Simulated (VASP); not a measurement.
# LaAgSeO (P1) in VASP: single point with PBE

Aim: the single point of LaAgSeO with PBE.

Program: VASP 6.6.1. These are calculated values, not measurements. Logs are shortened: lines on timing, memory, paths and dates and some standing lists are left out, and cuts for length are marked.

**1. The cell of the first run**

The typed cell holds 8 atoms: a = 4.176 Å, b = 4.178 Å, c = 9.309 Å, α = 89.89°, β = 89.64°, γ = 90.33°.

**2. Single point, PBE**

INCAR

```
SYSTEM = LaAgSeO
PREC = Accurate
ENCUT = 520
EDIFF = 1E-7
ISMEAR = 1
SIGMA = 0.15
LREAL = .False.
LASPH = .True.
NELM = 100
ALGO = Normal
ISIF = 2
LWAVE = .False.
LCHARG = .True.
GGA = PE
LELF = .True.
LVHAR = .True.
NBANDS = 44
```

KPOINTS

```
Automatic mesh
0
Gamma
  4 4 2
  0 0 0
```

POSCAR

```
LaAgSeO
1.0
    4.1756190000     -0.0119470000      0.0132660000
   -0.0119470000      4.1774870000      0.0040900000
    0.0295630000      0.0091140000      9.3086390000
La Se O Ag
2 2 2 2
Direct
    0.2403475699      0.2661290711      0.1469933554
    0.7350928323      0.7675183390      0.8640849762
    0.2201801035      0.2456878371      0.6941788405
    0.7501210055      0.7515388225      0.3043707142
    0.7325464302      0.2338469997      0.0095381940
    0.2823190456      0.7302107376     -0.0008775511
    0.7699276616      0.2601004051      0.4871916645
    0.2814274488      0.7443800206      0.5016847328
```

Potentials or basis: VASP PAW PBE potentials, release 64 (La, Se, O, Ag).

Started as:

```
> cat potpaw_PBE.64/La/POTCAR potpaw_PBE.64/Se/POTCAR potpaw_PBE.64/O/POTCAR potpaw_PBE.64/Ag/POTCAR > POTCAR
> mpirun -np 1 vasp_std > vasp.out
```

OUTCAR:

```text
SYSTEM = LaAgSeO
   PREC = Accurate
   ENCUT = 520
   EDIFF = 1E-7
   ISMEAR = 1
   LREAL = .False.
   LASPH = .True.
   NELM = 100
   ISIF = 2
   GGA = PE

 ion  position               nearest neighbor table
   1  0.240  0.266  0.147-   6 2.38   5 2.42   5 2.49   6 2.64   4 3.24
   2  0.735  0.768  0.864-   6 2.27   5 2.37   5 2.61   6 2.62
   3  0.220  0.246  0.694-   7 2.70   8 2.75   8 2.77   7 2.99
   4  0.750  0.752  0.304-   7 2.67   8 2.68   7 2.73   8 2.89   1 3.24
   5  0.733  0.234  0.010-   2 2.37   1 2.42   1 2.49   2 2.61
   6  0.282  0.730  0.999-   2 2.27   1 2.38   2 2.62   1 2.64
   7  0.770  0.260  0.487-   4 2.67   3 2.70   4 2.73   8 2.88   8 2.94   8 2.96   3 2.99   8 3.05

   8  0.281  0.744  0.502-   4 2.68   3 2.75   3 2.77   7 2.88   4 2.89   7 2.94   7 2.96   7 3.05

  LATTYP: Found a triclinic cell.
 ALAT       =     4.1756571639
 B/A-ratio  =     2.4490776226
 C/A-ratio  =     1.0004427858
 COS(alpha) =     0.0005605526
 COS(beta)  =     0.0057177971
 COS(gamma) =     0.4140970709

  Lattice vectors:

 A1 = (   4.1756190000,  -0.0119470000,   0.0132660000)
 A2 = (   4.2051820000,  -0.0028330000,   9.3219050000)
 A3 = (   0.0119470000,  -4.1774870000,  -0.0040900000)

Analysis of symmetry for initial positions (statically):
=====================================================================
 Subroutine PRICEL returns:
 Original cell was already a primitive cell.

 Routine SETGRP: Setting up the symmetry group for a
 triclinic supercell.

 Subroutine GETGRP returns: Found  1 space group operations
 (whereof  1 operations were pure point group operations)
 out of a pool of  2 trial point group operations.

The static configuration has the point symmetry C_1 .

Analysis of symmetry for dynamics (positions and initial velocities):
=====================================================================
 Subroutine PRICEL returns:
 Original cell was already a primitive cell.

 Routine SETGRP: Setting up the symmetry group for a
 triclinic supercell.

 Subroutine GETGRP returns: Found  1 space group operations
 (whereof  1 operations were pure point group operations)
 out of a pool of  2 trial point group operations.

The dynamic configuration has the point symmetry C_1 .

 Subroutine INISYM returns: Found  1 space group operations
 (whereof  1 operations are pure point group operations),
 and found     1 'primitive' translations

----------------------------------------------------------------------------------------

                                     Primitive cell
[... 105 lines left out ...]
   ISYM   =      2    0-nonsym 1-usesym 2-fastsym
   POTIM  = 0.5000    time-step for ionic-motion
   TEBEG  =    0.0;   TEEND  =   0.0 temperature during run
   PSTRESS=    0.0 pullay stress
   NELECT =      68.0000    total number of electrons
   NUPDOWN=      -1.0000    fix difference up-down
   EMIN   =  10.00;   EMAX   =-10.00  energy-range for DOS
   EFERMI =   0.00;   METHOD = LEGACY
   ISMEAR =     1;   SIGMA  =   0.15  broadening in eV -4-tet -1-fermi 0-gaus
   EFERMI_NEDOS =   21; number of points for ismear=-14 and -15
   IALGO  =     38    algorithm
   IMIX   =      4    mixing-type and parameters
     AMIX     =   0.40;   BMIX     =  1.00
     AMIX_MAG =   1.60;   BMIX_MAG =  1.00
  volume/ion in A,a.u.               =      20.30       136.97
  Fermi-wavevector in a.u.,A,eV,Ry     =   1.224823  2.314579 20.411331  1.500190
  Thomas-Fermi vector in A             =   2.359883
   LORBIT       =      0    0 simple, 1 ext, 2 COOP (PROOUT), +10 PAW based schemes
   GGA     = PE    functional components
   LHFCALC =     F    Hartree Fock is set to
   AEXX    =    0.0000 exact exchange contribution
   IVDW    =     0    specifies the selected vdW correction
   LEPSILON=     F    determine dielectric tensor
   LRPA    =     F    only Hartree local field effects (RPA)
 non-spin polarized calculation
 Methfessel and Paxton  Order N= 1 SIGMA  =   0.15
  energy-cutoff  :      520.00
  volume of cell :      162.37
 maximum number of plane-waves:      4394
   NGX = 15   NGY = 15   NGZ = 35

 number of electron      68.0000002 magnetization

 Free energy of the ion-electron system (eV)
  ---------------------------------------------------
  ext. energy  EPLUGINS =         0.00000000
  ---------------------------------------------------
  free energy    TOTEN  =       -47.79523059 eV

  energy without entropy =      -47.79598252  energy(sigma->0) =      -47.79548123

 E-fermi :   6.2819     XC(G=0): -10.3826

 val. band max:        6.1764942693   @ k =   0.0000   0.0000   0.0000
 cond. band min:       7.4882897965   @ k =   0.0000   0.0000   0.0000
 fundamental gap:      1.3117955272
 Fermi energy:         6.2818701752

 k-point     1 :       0.0000    0.0000    0.0000
  band No.  band energies     occupation
      1     -25.3263      2.00000
      2     -25.1491      2.00000
      3     -11.7728      2.00000
      4     -10.5090      2.00000
      5      -9.0736      2.00000
      6      -8.9711      2.00000
[... 929 lines left out ...]
     43       9.7543      0.00000
     44       9.7682      0.00000

------------------------ aborting loop because EDIFF is reached ----------------------------------------

  FORCE on cell =-STRESS in cart. coord.  units (eV):
  Direction    XX          YY          ZZ          XY          YZ          ZX
  --------------------------------------------------------------------------------------
  -------------------------------------------------------------------------------------
  Total       -1.8161909     -1.1974260     -1.8364642      0.2620571     -0.1909658     -0.1164161
  in kB      -17.9208369    -11.8153199    -18.1208780      2.5857867     -1.8843099     -1.1487080
  external PRESSURE =     -15.9523449 kB  Pullay stress =       0.0000000 kB

 VOLUME and BASIS-vectors are now :
 -----------------------------------------------------------------------------
  energy-cutoff  :      520.00
  volume of cell :      162.37
      direct lattice vectors                 reciprocal lattice vectors
     4.175619000 -0.011947000  0.013266000     0.239489831  0.000685651 -0.000761259
    -0.011947000  4.177487000  0.004090000     0.000685651  0.239380556 -0.000236553
     0.029563000  0.009114000  9.308639000    -0.000341605 -0.000106155  0.107428279

 POSITION                                       TOTAL-FORCE (eV/Angst)
 -----------------------------------------------------------------------------------
      1.00477      1.11022      1.37258         0.305961     -0.260337     -1.902625
      3.08584      3.20539      8.05635         0.168501     -0.328145      1.359232
      0.93698      1.03005      6.46579         0.235981      0.014322     -0.025284
      3.13224      3.13336      2.84630        -0.013919      0.076823     -0.123805
      3.05632      0.96823      0.09946         0.605672      0.236127     -0.006281
      1.19967      3.05618      9.30720        -1.139716      0.280132      0.274489
      3.22622      1.08181      4.54637         0.004571     -0.163419      0.254006
      1.18107      3.11085      4.67678        -0.167050      0.144496      0.170268
 -----------------------------------------------------------------------------------
    total drift:                                0.000038      0.000422     -0.000259

  FREE ENERGIE OF THE ION-ELECTRON SYSTEM (eV)
  ---------------------------------------------------
  free  energy   TOTEN  =       -47.7952305901 eV

  energy  without entropy=      -47.7959825150  energy(sigma->0) =      -47.79548123
```

It took 1.8 min on 1 thread of Intel Xeon Platinum 8559C (Emerald Rapids), shared host; peak memory 0.36 GiB.

What came out:

* Free energy: -47.7952 eV
* Pressure: -1.6 GPa
* Largest force: 1.945 eV/Å
* Band gap on the k mesh: 1.31 eV

Forces on the atoms (eV/Å):
```
La   0.306 -0.260 -1.903
La   0.169 -0.328  1.359
Se   0.236  0.014 -0.025
Se  -0.014  0.077 -0.124
O    0.606  0.236 -0.006
O   -1.140  0.280  0.274
Ag   0.005 -0.163  0.254
Ag  -0.167  0.144  0.170
```

Stress tensor (GPa, compression positive):
```
-1.79  0.26 -0.11
 0.26 -1.18 -0.19
-0.11 -0.19 -1.81
```

Levels at points of the mesh, in eV from the valence-band top:
```csv
k point,band 32,band 33,band 34,band 35,band 36,band 37
"(0.00, 0.00, 0.00)",-0.64,-0.12,0.00,1.31,2.26,2.73
"(0.50, 0.00, 0.00)",-0.95,-0.81,-0.68,1.95,2.26,2.90
"(0.00, 0.50, 0.00)",-1.00,-0.86,-0.78,2.17,2.29,2.97
"(0.50, 0.50, 0.00)",-1.61,-1.54,-1.49,2.68,2.87,3.21
"(0.00, 0.00, 0.50)",-1.00,-0.34,-0.22,1.88,2.17,2.76
"(0.50, 0.00, 0.50)",-0.78,-0.73,-0.60,2.03,2.23,2.87
"(0.00, 0.50, 0.50)",-0.95,-0.78,-0.72,2.24,2.33,2.94
"(0.50, 0.50, 0.50)",-1.55,-1.54,-1.43,2.68,2.92,3.27
```

Caveat: spin-orbit coupling is left out, which moves the levels of the heavy elements; forces of over 1 eV/Å act on the atoms, so gaps and moduli don't describe the material at rest.
